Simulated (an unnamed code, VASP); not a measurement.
Two plane-wave programs on Si32C

```
Si C
1.0
    -5.46973    5.46973    5.46973
     5.46973   -5.46973    5.46973
     5.46973    5.46973   -5.46973
Si C
32 1
Direct
  0.99050 0.00863 0.24094
  0.01757 0.25284 0.00675
  0.99100 0.50665 0.74278
  0.97699 0.74447 0.47911
  0.25040 0.99197 0.98230
  0.22158 0.25370 0.73546
  0.25248 0.52832 0.50172
  0.22214 0.74418 0.22950
  0.58833 0.07250 0.83483
  0.48079 0.25481 0.47886
  0.49549 0.50887 0.23957
  0.49415 0.73668 0.00046
  0.73074 0.99171 0.49933
  0.75040 0.25394 0.27106
  0.71154 0.38415 0.95960
  0.74621 0.73601 0.74868
  0.97749 0.99823 0.48537
  0.99910 0.27423 0.25439
  0.99039 0.48884 0.98308
  0.99140 0.75182 0.73506
  0.23606 0.00012 0.22993
  0.26048 0.25351 0.99478
  0.24086 0.50960 0.74304
  0.23474 0.77467 0.48894
  0.51676 0.00055 0.02127
  0.43570 0.21857 0.69185
  0.49385 0.50944 0.48894
  0.47896 0.75254 0.24442
  0.77454 0.99971 0.76637
  0.73882 0.25287 0.51450
  0.73514 0.49102 0.23865
  0.74580 0.74903 0.00060
  0.39343 0.99985 0.63935
```

Alike in both runs: functional PBE; k mesh 1 × 1 × 1; occupations fermi-dirac, width 0.01 eV; no spin polarisation.

The unnamed code relaxed the structure, and its values are those at the end. VASP's run is a single point on that final structure, the one shown.

|  | VASP | unnamed code |
| --- | --- | --- |
| version | VASP 6.6.1 | unnamed code |
| potentials or method | VASP PAW PBE potentials, release 64 (Si, C) | plane-wave PAW DFT |
| plane-wave cutoff (eV) | 520 | 420 |
| valence electrons in the cell | 132 | 132 |

|  | VASP | unnamed code | unnamed code less VASP |
| --- | --- | --- | --- |
| rms of the force components (eV/Å) | 0.003 | 0.003 | -0.0006 |

The functional is the same, so the differences come from potentials, cutoffs and numerics.

Cost of the runs:

|  | unnamed code | VASP |
| --- | --- | --- |
| wall time | 26 s | not given |
| run on | 8 threads | 1 core |
| processor | AMD EPYC 7R43 (Zen 3) | Intel Xeon Platinum 8375C (Ice Lake) |
| launch command | `dft run input.yaml --threads 8 --pin off --max-ram 18841MiB --backend cpu --events-out ev --progress --plain --runs-dir out` | `mpirun -np 1 vasp_gam > vasp.out` |

Each run was timed once on a shared host, so it is rough. The unnamed code's time covers its whole relaxation, of 35 steps. The unnamed code was a development build.
